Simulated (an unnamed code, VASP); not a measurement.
Cs2BeSe2: VASP beside the unnamed code

```
CELL_PARAMETERS angstrom
5.72856 0.00000 0.00000
-2.86428 4.96108 0.00000
0.00000 0.00000 6.70196
ATOMIC_POSITIONS crystal
Cs 0.33333 0.66667 0.00000
Cs 0.66667 0.33333 0.00000
Be 0.00000 0.00000 0.50000
Se 0.33333 0.66667 0.50000
Se 0.66667 0.33333 0.50000
```

Alike in both runs: functional PBE; k mesh 9 × 9 × 6; occupations gaussian, width 0.1 eV; no spin polarisation.

The unnamed code relaxed the structure, and its values are those at the end. VASP's run is a single point on that final structure, the one shown.

```csv
,VASP,unnamed code
version,VASP 6.6.1,unnamed code
potentials or method,"VASP PAW PBE potentials, release 64 (Cs_sv, Be, Se)","scalar-relativistic, plane waves, PAW"
plane-wave cutoff (eV),520,420
valence electrons in the cell,32,52
```

```csv
,VASP,unnamed code,unnamed code less VASP
gap on the k mesh at the Fermi level (eV),none,none,-
pressure (GPa),0.1,0.0,-0.09
```

A gap of «none» marks a metal or a gap that the smearing closes. With one functional, cell and mesh, what is left measures potentials, basis and numerics. VASP's potentials hold 32 valence electrons a cell and the unnamed code's 52, so a difference there can come from the potentials and not from the codes.

Neither program's run includes spin-orbit coupling.

Run times:

- unnamed code: 54 s of wall time on 1 thread of an Intel Xeon Platinum 8559C (Emerald Rapids), started by `dft run input.yaml --threads 1 --pin off --max-ram 2048MiB --backend cpu --events-out ev --progress --plain --runs-dir out`.

Each time is that of a single run on a shared host, so it is rough. The unnamed code's time covers its whole relaxation, of 5 steps. The unnamed code was a development build. These times show the scale of the cost.
